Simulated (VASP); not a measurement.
# Si5Mo2 (P-6m2) in VASP: single point with PBE

Aim: the single point of Si5Mo2 with PBE.

Everything below comes from runs of VASP 6.6.1. Logs are shortened: lines on timing, memory, paths and dates and some standing lists are left out, and cuts for length are marked.

## Step 1: The cell of the first run

The structure is hexagonal, space group P-6m2 (No. 187). Conventional cell: a = 6.257 Å, b = 6.257 Å, c = 4.690 Å, α = 90.00°, β = 90.00°, γ = 120.00°. Within 3.1 Å of Si (site symmetry -6m2) lie 2 Si at 2.35 Å. Within 3.0 Å of Si (site symmetry mm2) lie 2 Si at 2.25 Å and 1 Mo at 2.31 Å. Within 3.2 Å of Si (site symmetry -6m2) lie 8 Si at 2.35 to 3.17 Å. Within 3.1 Å of Mo (site symmetry -6m2) lie 2 Mo at 2.35 Å. Mo (site symmetry -6m2) has 3 Si at 2.31 Å and 2 Mo at 2.35 Å within 3.1 Å.

The cell was generated, and may not be a known phase.

## Step 2: Single point, PBE

INCAR

```
PREC = Accurate
ENCUT = 500
EDIFF = 1E-6
ISMEAR = 0
SIGMA = 0.2
LREAL = False
LASPH = True
NELM = 120
ALGO = Normal
ISIF = 2
LWAVE = False
LCHARG = False
GGA = PE
NBANDS = 33
GGA_COMPAT = False
```

KPOINTS

```
Automatic mesh
0
Gamma
  4 4 3
```

POSCAR

```
Si5Mo2
1.0
    6.2565772170      0.0000000000      0.0000000000
   -3.1282886085      5.4183548107      0.0000000000
    0.0000000000      0.0000000000      4.6904412646
Si Mo
5 2
Direct
    0.3333333333      0.6666666667      0.0000000000
    0.8801785056      0.1198214944      0.5000000000
    0.8801785056      0.7603570112      0.5000000000
    0.2396429888      0.1198214944      0.5000000000
    0.3333333333      0.6666666667      0.5000000000
    0.6666666667      0.3333333333      0.0000000000
    0.6666666667      0.3333333333      0.5000000000
```

Potentials or basis: VASP PAW PBE potentials, release 64 (Si, Mo_sv).

The run is started by

```sh
$ cat potpaw_PBE.64/Si/POTCAR potpaw_PBE.64/Mo_sv/POTCAR > POTCAR
$ mpirun -np 1 vasp_std > vasp.out
```

OUTCAR:

```text
PREC = Accurate
   ENCUT = 500
   EDIFF = 1E-6
   ISMEAR = 0
   LREAL = False
   LASPH = True
   NELM = 120
   ISIF = 2
   GGA = PE

 ion  position               nearest neighbor table
   1  0.333  0.667  0.000-   5 2.35   5 2.35
   2  0.880  0.120  0.500-   4 2.25   3 2.25   7 2.31   6 3.29   6 3.29
   3  0.880  0.760  0.500-   2 2.25   4 2.25   7 2.31   6 3.29   6 3.29
   4  0.240  0.120  0.500-   2 2.25   3 2.25   7 2.31   6 3.29   6 3.29
   5  0.333  0.667  0.500-   1 2.35   1 2.35
   6  0.667  0.333  0.000-   7 2.35   7 2.35   2 3.29   2 3.29   4 3.29   4 3.29   3 3.29   3 3.29

   7  0.667  0.333  0.500-   2 2.31   4 2.31   3 2.31   6 2.35   6 2.35

  LATTYP: Found a hexagonal cell.
 ALAT       =     6.2565772170
 C/A-ratio  =     0.7496816713

  Lattice vectors:

 A1 = (   6.2565772170,   0.0000000000,   0.0000000000)
 A2 = (  -3.1282886085,   5.4183548107,   0.0000000000)
 A3 = (   0.0000000000,   0.0000000000,   4.6904412646)

Analysis of symmetry for initial positions (statically):
=====================================================================
 Subroutine PRICEL returns:
 Original cell was already a primitive cell.

 Routine SETGRP: Setting up the symmetry group for a
 hexagonal supercell.

 Subroutine GETGRP returns: Found 12 space group operations
 (whereof 12 operations were pure point group operations)
 out of a pool of 24 trial point group operations.

The static configuration has the point symmetry D_3h.

Analysis of symmetry for dynamics (positions and initial velocities):
=====================================================================
 Subroutine PRICEL returns:
 Original cell was already a primitive cell.

 Routine SETGRP: Setting up the symmetry group for a
 hexagonal supercell.

 Subroutine GETGRP returns: Found 12 space group operations
 (whereof 12 operations were pure point group operations)
 out of a pool of 24 trial point group operations.

The dynamic configuration has the point symmetry D_3h.

 Subroutine INISYM returns: Found 12 space group operations
 (whereof 12 operations are pure point group operations),
 and found     1 'primitive' translations

[... 87 lines left out ...]
   EDIFF  = 0.1E-05   stopping-criterion for ELM
   LREAL  =      F    real-space projection
   EDIFFG = 0.1E-04   stopping-criterion for IOM
   NSW    =      0    number of steps for IOM
   IBRION =     -1    ionic relax: 0-MD 1-quasi-New 2-CG
   NFREE  =      0    steps in history (QN), initial steepest desc. (CG)
   ISIF   =      2    stress and relaxation
   ISYM   =      2    0-nonsym 1-usesym 2-fastsym
   POTIM  = 0.5000    time-step for ionic-motion
   TEBEG  =    0.0;   TEEND  =   0.0 temperature during run
   PSTRESS=    0.0 pullay stress
   NELECT =      48.0000    total number of electrons
   NUPDOWN=      -1.0000    fix difference up-down
   EMIN   =  10.00;   EMAX   =-10.00  energy-range for DOS
   EFERMI =   0.00;   METHOD = LEGACY
   ISMEAR =     0;   SIGMA  =   0.20  broadening in eV -4-tet -1-fermi 0-gaus
   EFERMI_NEDOS =   21; number of points for ismear=-14 and -15
   IALGO  =     38    algorithm
   IMIX   =      4    mixing-type and parameters
     AMIX     =   0.40;   BMIX     =  1.00
     AMIX_MAG =   1.60;   BMIX_MAG =  1.00
  volume/ion in A,a.u.               =      22.72       153.29
  Fermi-wavevector in a.u.,A,eV,Ry     =   1.098203  2.075303 16.409302  1.206050
  Thomas-Fermi vector in A             =   2.234576
   LORBIT       =      0    0 simple, 1 ext, 2 COOP (PROOUT), +10 PAW based schemes
   GGA     = PE    functional components
   LHFCALC =     F    Hartree Fock is set to
   AEXX    =    0.0000 exact exchange contribution
   IVDW    =     0    specifies the selected vdW correction
   LEPSILON=     F    determine dielectric tensor
   LRPA    =     F    only Hartree local field effects (RPA)
 non-spin polarized calculation
 Gauss-broadening in eV      SIGMA  =   0.20
  energy-cutoff  :      500.00
  volume of cell :      159.01
 maximum number of plane-waves:      4109
 NGX is ok and might be reduce to    48

 number of electron      48.0000004 magnetization

 Free energy of the ion-electron system (eV)
  ---------------------------------------------------
  ext. energy  EPLUGINS =         0.00000000
  ---------------------------------------------------
  free energy    TOTEN  =       -39.94074919 eV

  energy without entropy =      -39.82590000  energy(sigma->0) =      -39.88332460

 E-fermi :   5.6061     XC(G=0):  -9.5686

 val. band max:        5.5849189310   @ k =   0.2500   0.2500   0.3333
 cond. band min:       5.6087102555   @ k =   0.2500  -0.0000   0.0000
 fundamental gap:      0.0237913245
 Fermi energy:         5.6060959218

 k-point     1 :       0.0000    0.0000    0.0000
  band No.  band energies     occupation
      1     -55.5933      2.00000
      2     -54.7686      2.00000
      3     -31.0980      2.00000
      4     -29.5979      2.00000
      5     -29.5979      2.00000
      6     -28.9834      2.00000
[... 277 lines left out ...]
     32       8.1388      0.00000
     33       8.2998      0.00000

------------------------ aborting loop because EDIFF is reached ----------------------------------------

  FORCE on cell =-STRESS in cart. coord.  units (eV):
  Direction    XX          YY          ZZ          XY          YZ          ZX
  --------------------------------------------------------------------------------------
  -------------------------------------------------------------------------------------
  Total        0.2979524      0.2979524      0.1716969      0.0000000     -0.0000000      0.0000000
  in kB        3.0021996      3.0021996      1.7300354      0.0000000     -0.0000000      0.0000000
  external PRESSURE =       2.5781449 kB  Pullay stress =       0.0000000 kB

 VOLUME and BASIS-vectors are now :
 -----------------------------------------------------------------------------
  energy-cutoff  :      500.00
  volume of cell :      159.01
      direct lattice vectors                 reciprocal lattice vectors
     6.256577217  0.000000000  0.000000000     0.159831800  0.092278933  0.000000000
    -3.128288609  5.418354811  0.000000000     0.000000000  0.184557866  0.000000000
     0.000000000  0.000000000  4.690441265     0.000000000  0.000000000  0.213199557

 POSITION                                       TOTAL-FORCE (eV/Angst)
 -----------------------------------------------------------------------------------
     -0.00000      3.61224      0.00000         0.000000     -0.000000      0.000000
      5.13207      0.64924      2.34522         0.030292     -0.017489      0.000000
      3.12829      4.11988      2.34522         0.000000      0.034978     -0.000000
      1.12451      0.64924      2.34522        -0.030292     -0.017489      0.000000
     -0.00000      3.61224      2.34522         0.000000      0.000000      0.000000
      3.12829      1.80612      0.00000         0.000000     -0.000000      0.000000
      3.12829      1.80612      2.34522         0.000000     -0.000000      0.000000
 -----------------------------------------------------------------------------------
    total drift:                               -0.000001      0.000000      0.000000

  FREE ENERGIE OF THE ION-ELECTRON SYSTEM (eV)
  ---------------------------------------------------
  free  energy   TOTEN  =       -39.9407491932 eV

  energy  without entropy=      -39.8258999973  energy(sigma->0) =      -39.88332460
```

OSZICAR:

```text
N       E                     dE             d eps       ncg     rms          rms(c)
DAV:   1     0.292100799654E+03    0.29210E+03   -0.24697E+04   616   0.125E+03
DAV:   2    -0.287727015599E+02   -0.32087E+03   -0.30465E+03   610   0.301E+02
DAV:   3    -0.424480101367E+02   -0.13675E+02   -0.13078E+02   703   0.523E+01
DAV:   4    -0.427737946212E+02   -0.32578E+00   -0.32278E+00   639   0.770E+00
DAV:   5    -0.427826494025E+02   -0.88548E-02   -0.88391E-02   744   0.122E+00    0.213E+01
DAV:   6    -0.476003464028E+02   -0.48177E+01   -0.30897E+01   634   0.291E+01    0.257E+01
DAV:   7    -0.400352486774E+02    0.75651E+01   -0.16928E+01   582   0.241E+01    0.896E+00
DAV:   8    -0.399678256251E+02    0.67423E-01   -0.15224E+00   656   0.603E+00    0.167E+00
DAV:   9    -0.399511151960E+02    0.16710E-01   -0.18312E-01   695   0.280E+00    0.114E+00
DAV:  10    -0.399409742355E+02    0.10141E-01   -0.37300E-02   653   0.115E+00    0.466E-01
DAV:  11    -0.399406252819E+02    0.34895E-03   -0.56215E-03   662   0.395E-01    0.242E-01
DAV:  12    -0.399407053054E+02   -0.80023E-04   -0.66832E-04   661   0.169E-01    0.776E-02
DAV:  13    -0.399407502490E+02   -0.44944E-04   -0.12137E-04   671   0.752E-02    0.307E-02
DAV:  14    -0.399407468566E+02    0.33924E-05   -0.21700E-05   696   0.236E-02    0.933E-03
DAV:  15    -0.399407489231E+02   -0.20665E-05   -0.33851E-06   504   0.837E-03    0.483E-03
DAV:  16    -0.399407491932E+02   -0.27014E-06   -0.94673E-07   423   0.485E-03
   1 F= -.39940749E+02 E0= -.39883325E+02  d E =-.114849E+00
```

Run time: 49 s. Hardware: 1 thread of Intel Xeon 8481C, shared host; peak memory 0.27 GiB.

What came out:

```
Free energy            : -39.9407 eV
Pressure               : 0.3 GPa
Largest force          : 0.035 eV/Å
Band gap on the k mesh : zero (bands 24 and 25 overlap by 0.18 eV)
```

Forces on the atoms (eV/Å):
```
Si   0.000  0.000  0.000
Si   0.030 -0.017  0.000
Si   0.000  0.035  0.000
Si  -0.030 -0.017  0.000
Si   0.000  0.000  0.000
Mo   0.000  0.000  0.000
Mo   0.000  0.000  0.000
```

Levels at points of the mesh, in eV from the Fermi level:
```tsv
k point	band 20	band 21	band 22	band 23	band 24	band 25	band 26	band 27
(0.00, 0.00, 0.00)	-3.21	-1.44	-1.00	-1.00	0.04	0.04	1.10	1.45
(0.50, 0.00, 0.00)	-2.09	-1.26	-1.10	-0.81	0.04	0.34	0.39	0.46
```

Caveat: the k points lie up to 0.45 Å⁻¹ apart.

The gap in the log of VASP goes by the Fermi energy; the results here count the filled bands.